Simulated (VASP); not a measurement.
Wanted: the native input for a VASP 6.6.1 run.

| Property | Result |
| --- | --- |
| Task | single point |
| Functional | PBEsol |
| Potentials or basis | VASP PAW PBE potentials, release 64 (Ti_sv, Al) |
| Cutoff | 520 eV |
| k mesh | 12 × 12 × 12 |
| Occupations | gaussian, width 0.15 eV |
| Spin | no spin polarisation |
| Dipole correction | no |
| Further INCAR settings | ALGO = Normal; EDIFF = 1e-07; NBANDS = 28 |

The structure of Ti3Al lies in POSCAR:

```
Ti3Al
1.0
    0.0000000000      2.8993260424      2.8993260424
    2.8993260424      0.0000000000      2.8993260424
    2.8993260424      2.8993260424      0.0000000000
Ti Al
3 1
Direct
    0.7500000000      0.7500000000      0.7500000000
    0.2500000000      0.2500000000      0.2500000000
    0.0000000000      0.0000000000      0.0000000000
    0.5000000000      0.5000000000      0.5000000000
```

The input as run:

INCAR

```
SYSTEM = Ti3Al
  PREC = Accurate
  ENCUT = 520
  EDIFF = 1E-7
  ISMEAR = 0
  SIGMA = 0.15
  LREAL = .FALSE.
  LASPH = .TRUE.
  NELM = 80
  ALGO = Normal
  ISIF = 2
  LWAVE = .FALSE.
  LCHARG = .FALSE.
  GGA = PS
  NBANDS = 28
```

KPOINTS

```
Automatic mesh
0
G
  12 12 12
  0 0 0
```

Potentials or basis: VASP PAW PBE potentials, release 64 (Ti_sv, Al).

Run with:

```console
$ cat potpaw_PBE.64/Ti_sv/POTCAR potpaw_PBE.64/Al/POTCAR > POTCAR
$ mpirun -np 1 vasp_std > vasp.out
```

Results of the run:

```json
{
  "Pressure": "55.1 GPa",
  "Band gap on the k mesh": "zero (an odd number of electrons rules out a gap without spin polarisation)"
}
```

Caveat: the cell stands under pressure; the PAW data sets were made with another functional, which shifts forces and pressure a little.

Wall time 64 s on 1 thread of AMD EPYC 9R45 96-Core Processor (Zen 5), with other jobs on the host, peak memory 0.19 GiB.
